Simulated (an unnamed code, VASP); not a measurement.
HfN: VASP beside the unnamed code

```
Hf N
1.0
     0.00000    2.18930    2.23398
     2.18930    0.00000    2.23398
     2.18930    2.18930    0.00000
Hf N
1 1
Cartesian
  0.0035 0.0000 0.0000
  2.1452 2.1893 2.2340
```

Change from the starting cell: mode 4 frozen in at -0.045 Å, equal normal strain along x and y -0.0200.

Alike in both runs: task single point; functional LDA; k mesh 18 × 18 × 18; occupations gaussian, width 0.15 eV; no spin polarisation.

|  | VASP | unnamed code |
| --- | --- | --- |
| version | VASP 6.6.1 | unnamed code |
| potentials or method | VASP PAW LDA potentials, release 64 (Hf_pv, N), cutoff 520 eV | scalar-relativistic, plane waves, PAW |
| valence electrons in the cell | 15 | 31 |

VASP gave:

| Item | Value |
| --- | --- |
| gap on the k mesh at the Fermi level (eV) | none |
| pressure (GPa) | 12.9 |
| traceless stress, the component that is largest in VASP (GPa) | -9.06 |
| rms of the force components (eV/Å) | 0.441 |

**Question.** What did the unnamed code give for the same quantities?

**Answer.** gap on the k mesh at the Fermi level (eV): none; pressure (GPa): 14.0; traceless stress, the component that is largest in VASP (GPa): -9.00; rms of the force components (eV/Å): 0.436.

LDA's correlation is that of Perdew and Zunger in VASP and of Perdew and Wang (1992) in the unnamed code. Atom by atom the forces differ by 0.006 eV/Å (rms over components). A gap of «none» marks a metal or a gap that the smearing closes. VASP's potentials hold 15 valence electrons a cell and the unnamed code's 31, so a difference there can come from the potentials and not from the codes.

Neither program's run includes spin-orbit coupling.

Run times:

- unnamed code: 89 s of wall time on 1 thread of an Arm Neoverse N1, started by `dft run input.yaml --threads 1 --pin off --max-ram 2048MiB --backend cpu --events-out ev --progress --plain --runs-dir out`.

Each time is that of a single run on a shared host, so it is rough. A time includes anything else that the run computed. The unnamed code was a development build. These times show the scale of the cost.
